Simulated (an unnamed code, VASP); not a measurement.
**ZnS2 in VASP and in the unnamed code**

```
CELL_PARAMETERS angstrom
-2.34459 2.34459 2.48768
2.34459 -2.34459 2.48768
2.34459 2.34459 -2.48768
ATOMIC_POSITIONS crystal
Zn 0.50000 0.50000 0.00000
S 0.25000 0.75000 0.50000
S 0.75000 0.25000 0.50000
```

Alike in both runs: task relaxation of cell and atoms; functional PBE; k mesh 14 × 14 × 14; occupations gaussian, width 0.1 eV; no spin polarisation.

|  | VASP | unnamed code |
| --- | --- | --- |
| version | VASP 6.6.1 | unnamed code |
| potentials or method | VASP PAW PBE potentials, release 64 (Zn, S), cutoff 600 eV | scalar-relativistic, plane waves, PAW |
| valence electrons in the cell | 24 | 24 |

The unnamed code gave:

- gap on the k mesh at the Fermi level, each at its own relaxed structure (eV): none
- relaxed volume (Å³/atom): 18.32
- relaxed cell length with the largest relative difference (Å): 4.152

Problem. Which values does VASP return?

Solution. gap on the k mesh at the Fermi level, each at its own relaxed structure (eV): none; relaxed volume (Å³/atom): 18.34; relaxed cell length with the largest relative difference (Å): 4.153.

A gap of «none» marks a metal or a gap that the smearing closes.

How long it took:

- unnamed code: 42 s of wall time on 1 thread of an Arm Neoverse V1, started by `dft run input.yaml --threads 1 --pin off --max-ram 2560MiB --backend cpu --events-out ev --progress --plain --runs-dir out`.

Each run was timed once on a shared host, so it is rough. The unnamed code's time covers its whole relaxation, of 3 steps. The unnamed code was a development build. These times show the scale of the cost.
